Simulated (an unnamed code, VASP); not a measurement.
## One calculation of TaN, two programs

```
CELL_PARAMETERS angstrom
0.00000 2.28795 2.07005
2.28795 0.00000 2.07005
2.28795 2.28795 0.00000
ATOMIC_POSITIONS crystal
Ta 0.50000 0.50000 0.50000
N 0.00000 0.00000 0.00000
```

Change from the starting cell: strain +0.050 along x and y, -0.050 along z, atoms carried along.

Alike in both runs: task single point; functional LDA; k mesh 18 × 18 × 18; occupations gaussian, width 0.15 eV; no spin polarisation.

|  | VASP | unnamed code |
| --- | --- | --- |
| version | VASP 6.6.1 | unnamed code |
| potentials or method | VASP PAW LDA potentials, release 64 (Ta_sv_GW, N) | scalar-relativistic, plane waves, PAW |
| plane-wave cutoff (eV) | 700 | 420 |
| valence electrons in the cell | 18 | 18 |

The unnamed code gave:

```
gap on the k mesh at the Fermi level (eV)                     : none
pressure (GPa)                                                : -9.1
traceless stress, the component that is largest in VASP (GPa) : 39.06
```

Q: What did VASP give for the same quantities?

A: gap on the k mesh at the Fermi level (eV): none; pressure (GPa): -8.2; traceless stress, the component that is largest in VASP (GPa): 39.68.

LDA's correlation is that of Perdew and Zunger in VASP and of Perdew and Wang (1992) in the unnamed code. A gap of «none» marks a metal or a gap that the smearing closes.

Neither program's run includes spin-orbit coupling.
